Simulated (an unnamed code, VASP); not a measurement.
# CaC in VASP and in the unnamed code

```
Ca C
1.0
     3.11870    0.00000    0.00000
     0.00000    3.11870    0.00000
     0.00000    0.00000    3.11870
Ca C
1 1
Direct
  0.00000 0.00000 0.00000
  0.50000 0.50000 0.50000
```

Alike in both runs: functional PBE; k mesh 6 × 6 × 6; occupations gaussian, width 0.1 eV; no spin polarisation.

The unnamed code relaxed the structure, and its values are those at the end. VASP's run is a single point on that final structure, the one shown.

|  | VASP | unnamed code |
| --- | --- | --- |
| version | VASP 6.6.1 | unnamed code |
| potentials or method | VASP PAW PBE potentials, release 64 (Ca_sv, C) | scalar-relativistic, plane waves, PAW |
| plane-wave cutoff (eV) | 520 | 420 |
| valence electrons in the cell | 14 | 14 |

|  | VASP | unnamed code | unnamed code less VASP |
| --- | --- | --- | --- |
| gap on the k mesh at the Fermi level (eV) | none | none | - |
| pressure (GPa) | 0.1 | -0.2 | -0.35 |

A gap of «none» marks a metal or a gap that the smearing closes.

Time and hardware:

- unnamed code: 1.1 s of wall time on 1 thread of an AMD EPYC 9R45 (Zen 5), started by `dft run input.yaml --threads 1 --pin off --max-ram 2048MiB --backend cpu --events-out ev --progress --plain --runs-dir out`.

Each run was timed once on a shared host, so it is rough. The unnamed code's time covers its whole relaxation, of 4 steps. The unnamed code was a development build.
